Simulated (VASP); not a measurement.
A run of VASP 6.6.1 is set up as follows.

The input INCAR:

```
SYSTEM = La3S3O
ALGO = Normal
DIPOL = 0.5 0.5 0.482
EDIFF = 1E-6
ENCUT = 520
GGA = PS
IDIPOL = 3
ISIF = 2
ISMEAR = 0
LASPH = .True.
LCHARG = .True.
LDIPOL = .True.
LELF = .True.
LREAL = .False.
LVACPOTAV = .True.
LVHAR = .True.
LWAVE = .False.
NBANDS = 38
NELM = 80
PREC = Accurate
SIGMA = 0.1
```

The input KPOINTS:

```
k-points
0
Gamma
  9 9 1
  0 0 0
```

Contents of POSCAR:

```
La3S3O
1.0
    4.1048285555      0.0000000000      0.0000000000
   -2.0524142777      3.5548858072      0.0000000000
    0.0000000000      0.0000000000     27.3789462021
La S O
3 3 1
Direct
    0.3333333333      0.6666666667      0.3104575295
    0.0000000000      0.0000000000      0.4328719737
    0.6666666666      0.3333333333      0.5650268384
    0.6666666666      0.3333333333      0.3716647516
    0.3333333333      0.6666666667      0.4964250137
    0.0000000000      0.0000000000      0.6129832132
    0.2500000000      0.5000000000      0.5859399124
```

Potentials or basis: VASP PAW PBE potentials, release 64 (La, S, O).

The run is started by

```sh
$ cat potpaw_PBE.64/La/POTCAR potpaw_PBE.64/S/POTCAR potpaw_PBE.64/O/POTCAR > POTCAR
$ mpirun -np 1 vasp_std > vasp.out
```

Q: What does it give for the largest force?

A: 2.583 eV/Å.

Q: Estimate the band gap on the k mesh.

A: Zero (an odd number of electrons rules out a gap without spin polarisation).

Forces on the atoms (eV/Å):
```
La   0.000  0.014  0.520
La   0.000  0.031 -0.192
La   0.000 -0.946 -1.899
S    0.000 -0.009 -0.152
S    0.000  0.357 -1.593
S    0.000  2.022  1.192
O    0.000 -1.469  2.124
```

Caveat: the PAW data sets were made with another functional, which shifts forces and pressure a little; spin-orbit coupling is left out, which moves the levels of the heavy elements; an odd number of electrons without spin polarisation forces a metal; a magnetic or distorted state may lie lower.

The PBEsol single point behind this (7 atoms in its input) took 18 min (wall time) on one MPI rank of Intel Xeon 6975P-C (Granite Rapids). The host was shared with other jobs.
